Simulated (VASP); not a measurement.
Set up this calculation in VASP 6.6.1, as the native input.

| Property | Result |
| --- | --- |
| Task | single point |
| Functional | PBE |
| Potentials or basis | VASP PAW PBE potentials, release 64 (V_sv) |
| Cutoff | 520 eV |
| k mesh | 9 × 10 × 11 |
| Occupations | fermi-dirac, width 0.05 eV |
| Spin | collinear spin, ferromagnetic start |
| Starting moments | [4.0] μB |
| Fixed moment | 4 μB |
| Dipole correction | no |
| Further INCAR settings | ALGO = Normal; EDIFF = 1e-06; NBANDS = 16 |

The structure of V lies in POSCAR:

```
V
1.0
   -1.3777151500      1.6411906100      1.6479345300
    1.5049757200     -1.4912590400      1.6252635300
    1.2725458600      1.3860897500     -1.4980029600
V
1
Direct
    0.0000000000      0.0000000000      0.0000000000
```

These files were run (other wordings do the same):

INCAR

```
PREC     = Accurate       # precision mode
ENCUT    = 520            # plane-wave cutoff, eV
EDIFF    = 1E-6           # SCF threshold, eV
ISMEAR   = -1             # smearing method
SIGMA    = 0.05           # smearing width, eV
LREAL    = False          # projectors in reciprocal space
LASPH    = True           # aspherical terms in the spheres
NELM     = 150            # most SCF steps
ALGO     = Normal         # electronic algorithm
ISIF     = 2              # what is computed and relaxed
LWAVE    = False          # write WAVECAR
LCHARG   = False          # write CHGCAR
ISPIN    = 2              # spin polarisation
MAGMOM   = 4              # initial moments
LORBIT   = 11             # projections on sites
NUPDOWN  = 4.0            # fixed moment
LMAXMIX  = 4              # l up to which the mixer works
GGA      = PE             # functional
NBANDS   = 16             # bands
```

KPOINTS

```
regular mesh
0
Gamma
  9 10 11
```

Potentials or basis: VASP PAW PBE potentials, release 64 (V_sv).

Run with:

```sh
$ cat potpaw_PBE.64/V_sv/POTCAR > POTCAR
$ mpirun -np 1 vasp_std > vasp.out
```

Results of the run:

The pressure is 70.8 GPa and the net moment is 4.00 μB per cell. The site moments are V +3.32 μB. The valence electrons inside the program's atomic spheres are V 11.83.

Caveat: the stress differs along the axes, from 66 to 80 GPa; the total moment is fixed, so each spin has its own Fermi level and the state may be an excited one.

Wall time 68 s on 1 thread of AMD EPYC 9R45 96-Core Processor (Zen 5), on a shared host, peak memory 0.22 GiB.
